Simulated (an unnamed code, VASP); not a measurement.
## TiCo in VASP and in the unnamed code

Contents of INCAR:

```
SYSTEM = TiCo
PREC = Accurate
ENCUT = 520
EDIFF = 1E-6
ISMEAR = 0
SIGMA = 0.15
LREAL = .False.
LASPH = .True.
NELM = 150
ALGO = Fast
ISIF = 2
LWAVE = .False.
LCHARG = .True.
ISPIN = 2
MAGMOM = 0 0.6
LORBIT = 11
LMAXMIX = 4
GGA = PE
LELF = .True.
LVHAR = .True.
NBANDS = 22
```

File KPOINTS:

```
regular mesh
0
Gamma
  16 16 16
  0 0 0
```

POSCAR

```
TiCo
1.0
    2.9861109900      0.0000000000      0.0000000000
    0.0000000000      3.1428818170      0.0000000000
    0.0000000000      0.0000000000      2.9861109900
Ti Co
1 1
Direct
    0.0000000000      0.0000000000      0.0000000000
    0.5000000000      0.5000000000      0.5000000000
```

Input for the unnamed code:

```yaml
crystal:
  lattice:
    - [2.98611099, 0.0, 0.0]
    - [0.0, 3.142881817, 0.0]
    - [0.0, 0.0, 2.98611099]
  atoms:
    - { symbol: Ti, position: [0.0, 0.0, 0.0] }
    - { symbol: Co, position: [0.5, 0.5, 0.5], spin: 0.6 }
basis:
  ecutwfc: 420
kpoints:
  mp_grid: { grid: [16, 16, 16] }
hamiltonian:
  xc: pbe
scf:
  occupations: { method: gaussian, width: 0.15 }
output:
  forces: true
  stress: true
  eigenvalues: true
  populations: true
magnetization:
  spin_polarized: true
```

Change from the starting cell: strain +0.0525 x Voigt [0, 1, 0, 0, 0, 0], atoms carried along.

Alike in both runs: task single point; functional PBE; k mesh 16 × 16 × 16; occupations gaussian, width 0.15 eV; collinear spin.

```csv
,VASP,unnamed code
version,VASP 6.6.1,unnamed code
potentials or method,"VASP PAW PBE potentials, release 64 (Ti_sv, Co)","scalar-relativistic, plane waves, PAW"
plane-wave cutoff (eV),520,420
valence electrons in the cell,21,29
```

VASP gave:

* gap on the k mesh at the Fermi level (eV): none
* pressure (GPa): -8.2
* traceless stress, the component that is largest in VASP (GPa): -3.91
* net moment per atom (μB): 0.42
* size of the moment on the site where the two differ most (μB): 0.98

Q: What did the unnamed code give for the same quantities?

A: gap on the k mesh at the Fermi level (eV): none; pressure (GPa): -7.8; traceless stress, the component that is largest in VASP (GPa): -4.13; net moment per atom (μB): 0.43; size of the moment on the site where the two differ most (μB): 1.03.

Site moments also hang on the region over which each program counts them. A gap of «none» marks a metal or a gap that the smearing closes. VASP's potentials hold 21 valence electrons a cell and the unnamed code's 29, so a difference there can come from the potentials and not from the codes.

Cost of the runs:

|  | VASP | unnamed code |
| --- | --- | --- |
| wall time | not given | 36 s |
| run on | 1 core | 1 thread |
| processor | Intel Xeon 6975P-C (Granite Rapids) | Intel Xeon Platinum 8259CL (Skylake/Cascade Lake) |
| launch command | `mpirun -np 1 vasp_std > vasp.out` | `dft run input.yaml --threads 1 --pin off --max-ram 2560MiB --backend cpu --events-out ev --progress --plain --runs-dir out` |

Each run was timed once on a host shared with other jobs, which can slow it. A time includes anything else that the run computed. The unnamed code was a development build. These times show the scale of the cost.
